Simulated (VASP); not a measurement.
# F2 in VASP: single point with r2SCAN+rVV10

Aim: the single point of F2 with r2SCAN+rVV10.

Program: VASP 6.6.1. These are calculated values, not measurements. Logs are shortened: lines on timing, memory, paths and dates and some standing lists are left out, and cuts for length are marked.

### Step 1. The cell of the first run

The cell holds a molecule in a box, 2 atoms: a = 10.000 Å, b = 10.500 Å, c = 11.000 Å, α = 90.00°, β = 90.00°, γ = 90.00°.

### Step 2. Single point, r2SCAN+rVV10

File POSCAR:

```
F
1.0
   10.0000000000      0.0000000000      0.0000000000
    0.0000000000     10.5000000000      0.0000000000
    0.0000000000      0.0000000000     11.0000000000
F
2
Direct
    0.5000000000      0.5000000000      0.4365638645
    0.5000000000      0.5000000000      0.5634361355
```

File INCAR.step1:

```
SYSTEM = F
  ALGO = Normal
  EDIFF = 1E-5
  ENCUT = 580
  GGA = PE
  GGA_COMPAT = .False.
  ISMEAR = 0
  LASPH = .True.
  LCHARG = .False.
  LREAL = .False.
  LWAVE = .True.
  NBANDS = 14
  NELM = 120
  NELMDL = -8
  PREC = Accurate
  SIGMA = 0.01
```

File INCAR.step2:

```
SYSTEM = F
  ALGO = Normal
  BPARAM = 11.95
  CPARAM = 0.0093
  EDIFF = 1E-6
  ENCUT = 580
  GGA_COMPAT = .False.
  ISIF = 2
  ISMEAR = 0
  ISTART = 1
  IVDW_NL = 2
  LASPH = .True.
  LCHARG = .False.
  LMIXTAU = .True.
  LREAL = .False.
  LUSE_VDW = .True.
  LWAVE = .False.
  METAGGA = R2SCAN
  NBANDS = 14
  NELM = 120
  PREC = Accurate
  SIGMA = 0.01
```

File KPOINTS:

```
k-points
0
Gamma
  1 1 1
  0 0 0
```

Potentials or basis: VASP PAW PBE potentials, release 64 (F).

Launch:

```bash
$ cat potpaw_PBE.64/F/POTCAR > POTCAR
$ cp INCAR.step1 INCAR
$ mpirun -np 1 vasp_gam > vasp.out
$ cp INCAR.step2 INCAR
$ mpirun -np 1 vasp_gam > vasp.out
```

OUTCAR:

```text
SYSTEM = F
   BPARAM = 11.95
   EDIFF = 1E-6
   ENCUT = 580
   ISIF = 2
   ISMEAR = 0
   ISTART = 1
   IVDW_NL = 2
   LASPH = .True.
   LREAL = .False.
   METAGGA = R2SCAN
   NELM = 120
   PREC = Accurate

 ion  position               nearest neighbor table
   1  0.500  0.500  0.437-   2 1.40
   2  0.500  0.500  0.563-   1 1.40

  LATTYP: Found a simple orthorhombic cell.
 ALAT       =    10.0000000000
 B/A-ratio  =     1.0500000000
 C/A-ratio  =     1.1000000000

  Lattice vectors:

 A1 = (  10.0000000000,   0.0000000000,   0.0000000000)
 A2 = (   0.0000000000,  10.5000000000,   0.0000000000)
 A3 = (   0.0000000000,   0.0000000000,  11.0000000000)

Analysis of symmetry for initial positions (statically):
=====================================================================
 Subroutine PRICEL returns:
 Original cell was already a primitive cell.

 Routine SETGRP: Setting up the symmetry group for a
 simple orthorhombic supercell.

 Subroutine GETGRP returns: Found  8 space group operations
 (whereof  8 operations were pure point group operations)
 out of a pool of  8 trial point group operations.

The static configuration has the point symmetry D_2h.

Analysis of symmetry for dynamics (positions and initial velocities):
=====================================================================
 Subroutine PRICEL returns:
 Original cell was already a primitive cell.

 Routine SETGRP: Setting up the symmetry group for a
 simple orthorhombic supercell.

 Subroutine GETGRP returns: Found  8 space group operations
 (whereof  8 operations were pure point group operations)
 out of a pool of  8 trial point group operations.

The dynamic configuration has the point symmetry D_2h.

 Subroutine INISYM returns: Found  8 space group operations
 (whereof  8 operations are pure point group operations),
 and found     1 'primitive' translations

----------------------------------------------------------------------------------------

                                     Primitive cell

  volume of cell :    1155.0000

  direct lattice vectors                    reciprocal lattice vectors
    10.000000000  0.000000000  0.000000000     0.100000000  0.000000000  0.000000000
     0.000000000 10.500000000  0.000000000     0.000000000  0.095238095  0.000000000
     0.000000000  0.000000000 11.000000000     0.000000000  0.000000000  0.090909091

  length of vectors
    10.000000000 10.500000000 11.000000000     0.100000000  0.095238095  0.090909091

  position of ions in fractional coordinates (direct lattice)
     0.500000000  0.500000000  0.436563865
     0.500000000  0.500000000  0.563436135

  ion indices of the primitive-cell ions
   primitive index   ion index
                 1           1
                 2           2

----------------------------------------------------------------------------------------

 KPOINTS: k-points

Automatic generation of k-mesh.
 Grid dimensions read from file:
 generate k-points for:    1    1    1

 Generating k-lattice:

  Cartesian coordinates                     Fractional coordinates (reciprocal lattice)
     0.100000000  0.000000000  0.000000000     1.000000000  0.000000000  0.000000000
     0.000000000  0.095238095  0.000000000     0.000000000  1.000000000  0.000000000
     0.000000000  0.000000000  0.090909091     0.000000000  0.000000000  1.000000000

  Length of vectors
     0.100000000  0.095238095  0.090909091

  Shift w.r.t. Gamma in fractional coordinates (k-lattice)
     0.000000000  0.000000000  0.000000000

 Subroutine IBZKPT returns following result:
 ===========================================

 Found      1 irreducible k-points:

 Following reciprocal coordinates:
            Coordinates               Weight
  0.000000  0.000000  0.000000      1.000000
   k-points           NKPTS =      1   k-points in BZ     NKDIM =      1   number of bands    NBANDS=     14
   number of dos      NEDOS =    301   number of ions     NIONS =      2
   total plane-waves  NPLWV = 604800
   dimension x,y,z NGX =    80 NGY =   84 NGZ =   90
   dimension x,y,z NGXF=   160 NGYF=  168 NGZF=  180
   ions per type =               2
   NGX,Y,Z   is equivalent  to a cutoff of  13.30, 13.30, 13.60 a.u.
   NGXF,Y,Z  is equivalent  to a cutoff of  26.60, 26.60, 27.20 a.u.
 SYSTEM =  F
   PREC   = accura    normal or accurate (medium, high low for compatibility)
   ISTART =      1    job   : 0-new  1-cont  2-samecut
   ICHARG =      0    charge: 1-file 2-atom 10-const
   ISPIN  =      1    spin polarized calculation?
   LNONCOLLINEAR =      F non collinear calculations
   LSORBIT =      F    spin-orbit coupling
   LASPH  =      T    aspherical Exc in radial PAW
   ENCUT  =  580.0 eV  42.63 Ry    6.53 a.u.  19.64 20.62 21.60*2*pi/ulx,y,z
   NELM   =    120;   NELMIN=  2; NELMDL=  0     # of ELM steps
   EDIFF  = 0.1E-05   stopping-criterion for ELM
   LREAL  =      F    real-space projection
   EDIFFG = 0.1E-04   stopping-criterion for IOM
   NSW    =      0    number of steps for IOM
   IBRION =     -1    ionic relax: 0-MD 1-quasi-New 2-CG
   NFREE  =      0    steps in history (QN), initial steepest desc. (CG)
   ISIF   =      2    stress and relaxation
   ISYM   =      2    0-nonsym 1-usesym 2-fastsym
   POTIM  = 0.5000    time-step for ionic-motion
   TEBEG  =    0.0;   TEEND  =   0.0 temperature during run
   PSTRESS=    0.0 pullay stress
   NELECT =      14.0000    total number of electrons
   NUPDOWN=      -1.0000    fix difference up-down
   EMIN   =  10.00;   EMAX   =-10.00  energy-range for DOS
   EFERMI =   0.00;   METHOD = LEGACY
   ISMEAR =     0;   SIGMA  =   0.01  broadening in eV -4-tet -1-fermi 0-gaus
   EFERMI_NEDOS =   21; number of points for ismear=-14 and -15
   IALGO  =     38    algorithm
   IMIX   =      4    mixing-type and parameters
     AMIX     =   0.40;   BMIX     =  1.00
     AMIX_MAG =   1.60;   BMIX_MAG =  1.00
  volume/ion in A,a.u.               =     577.50      3897.16
  Fermi-wavevector in a.u.,A,eV,Ry     =   0.376060  0.710650  1.924149  0.141421
  Thomas-Fermi vector in A             =   1.307622
   LORBIT       =      0    0 simple, 1 ext, 2 COOP (PROOUT), +10 PAW based schemes
   METAGGA = R2SCAN    functional components
   LHFCALC =     F    Hartree Fock is set to
   AEXX    =    0.0000 exact exchange contribution
   IVDW_NL    =     2    kernel type
   BPARAM     =11.9500
   IVDW    =     0    specifies the selected vdW correction
   LEPSILON=     F    determine dielectric tensor
   LRPA    =     F    only Hartree local field effects (RPA)
 non-spin polarized calculation
 Gauss-broadening in eV      SIGMA  =   0.01
  energy-cutoff  :      580.00
  volume of cell :     1155.00
 maximum number of plane-waves:     18337
 NGX is ok and might be reduce to    80

 number of electron      14.0000008 magnetization

 Free energy of the ion-electron system (eV)
  ---------------------------------------------------
  ext. energy  EPLUGINS =         0.00000000
  ---------------------------------------------------
  free energy    TOTEN  =        -5.53368202 eV

  energy without entropy =       -5.53368202  energy(sigma->0) =       -5.53368202

 E-fermi :  -9.6665     XC(G=0):  -0.2506

 val. band max:       -9.7754319745   @ k =   0.0000   0.0000   0.0000
 cond. band min:      -5.0925387611   @ k =   0.0000   0.0000   0.0000
 fundamental gap:      4.6828932135
 Fermi energy:        -9.6664916069

 k-point     1 :       0.0000    0.0000    0.0000
  band No.  band energies     occupation
      1     -35.7580      2.00000
      2     -28.9586      2.00000
      3     -15.6471      2.00000
      4     -13.3916      2.00000
      5     -13.3915      2.00000
      6      -9.7754      2.00000
      7      -9.7754      2.00000
      8      -5.0925      0.00000
      9       0.0773      0.00000
     10       1.3227      0.00000
     11       1.3300      0.00000
     12       1.4378      0.00000
     13       1.4703      0.00000
     14       1.5734      0.00000

------------------------ aborting loop because EDIFF is reached ----------------------------------------

  FORCE on cell =-STRESS in cart. coord.  units (eV):
  Direction    XX          YY          ZZ          XY          YZ          ZX
  --------------------------------------------------------------------------------------
  -------------------------------------------------------------------------------------
  Total       -0.0733050     -0.0736194      0.6803059      0.0000000      0.0000000      0.0000000
  in kB       -0.1016863     -0.1021223      0.9436975      0.0000000      0.0000000      0.0000000
  external PRESSURE =       0.2466297 kB  Pullay stress =       0.0000000 kB

 VOLUME and BASIS-vectors are now :
 -----------------------------------------------------------------------------
  energy-cutoff  :      580.00
  volume of cell :     1155.00
      direct lattice vectors                 reciprocal lattice vectors
    10.000000000  0.000000000  0.000000000     0.100000000  0.000000000  0.000000000
     0.000000000 10.500000000  0.000000000     0.000000000  0.095238095  0.000000000
     0.000000000  0.000000000 11.000000000     0.000000000  0.000000000  0.090909091

 POSITION                                       TOTAL-FORCE (eV/Angst)
 -----------------------------------------------------------------------------------
      5.00000      5.25000      4.80220         0.000000      0.000000     -0.573280
      5.00000      5.25000      6.19780         0.000000      0.000000      0.573280
 -----------------------------------------------------------------------------------
    total drift:                                0.000000     -0.000000      0.000000

  FREE ENERGIE OF THE ION-ELECTRON SYSTEM (eV)
  ---------------------------------------------------
  free  energy   TOTEN  =        -5.5336820160 eV

  energy  without entropy=       -5.5336820160  energy(sigma->0) =       -5.53368202
```

Wall time 24 min (1 thread of Intel Xeon 8259CL, shared host); peak memory 3.2 GiB.

What came out:

```
Free energy                     : -5.5337 eV
Largest force                   : 0.573 eV/Å
Gap between the frontier levels : 4.68 eV
```

Forces on the atoms (eV/Å):
```
F    0.000  0.000 -0.573
F    0.000  0.000  0.573
```

Caveat: the PAW data sets were made with another functional, which shifts forces and pressure a little.
